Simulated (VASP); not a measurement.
**GeCN2: single point with PBE**

GeCN2:

```
CELL_PARAMETERS angstrom
1.79379 1.03565 4.92196
-1.79379 1.03565 4.92196
0.00000 -2.07129 4.92196
ATOMIC_POSITIONS crystal
Ge 0.00677 0.00677 0.00677
N 0.58390 0.58390 0.58390
N 0.41610 0.41610 0.41610
C 0.50000 0.50000 0.50000
```

```yaml
Program: VASP 6.6.1
Task: single point
Functional: PBE
Potentials_or_basis: VASP PAW PBE potentials, release 64 (Ge_d, N, C)
Cutoff: 520 eV
k_mesh: 10 × 10 × 10
Occupations: gaussian, width 0.02 eV
Spin: no spin polarisation
```

| Item | Value |
| --- | --- |
| Pressure | 0.3 GPa |
| Largest force | 1.598 eV/Å |
| Band gap on the k mesh | 1.06 eV, indirect (least direct gap 2.00 eV) |

Forces on the atoms (eV/Å):
```
Ge   0.000  0.000 -0.519
N    0.000  0.000 -0.487
N    0.000  0.000 -0.592
C    0.000  0.000  1.598
```

Stress tensor (GPa, compression positive):
```
0.13 0.00 0.00
0.00 0.13 0.00
0.00 0.00 0.63
```

Levels at points of the mesh, in eV from the valence-band top:
```
           k point  band 12  band 13  band 14  band 15  band 16  band 17
(0.00, 0.00, 0.00)    -2.16    -1.90    -1.90     2.49     3.26     3.26
(0.50, 0.00, 0.00)    -3.86    -3.26    -3.19     2.79     5.05     5.23
(0.50, 0.50, 0.00)    -5.74    -1.77    -0.01     2.07     2.13     3.93
(0.50, 0.50, 0.50)    -1.99    -1.99    -1.16     1.06     4.76     4.76
```

Run time: 100 s on 1 thread of Intel(R) Xeon(R) 6975P-C (Granite Rapids), on a shared host, peak memory 0.33 GiB.

Caveat: forces of over 1 eV/Å act on the atoms, so gaps and moduli don't describe the material at rest. A hybrid or GW would open this gap; PBE tends to underestimate it.
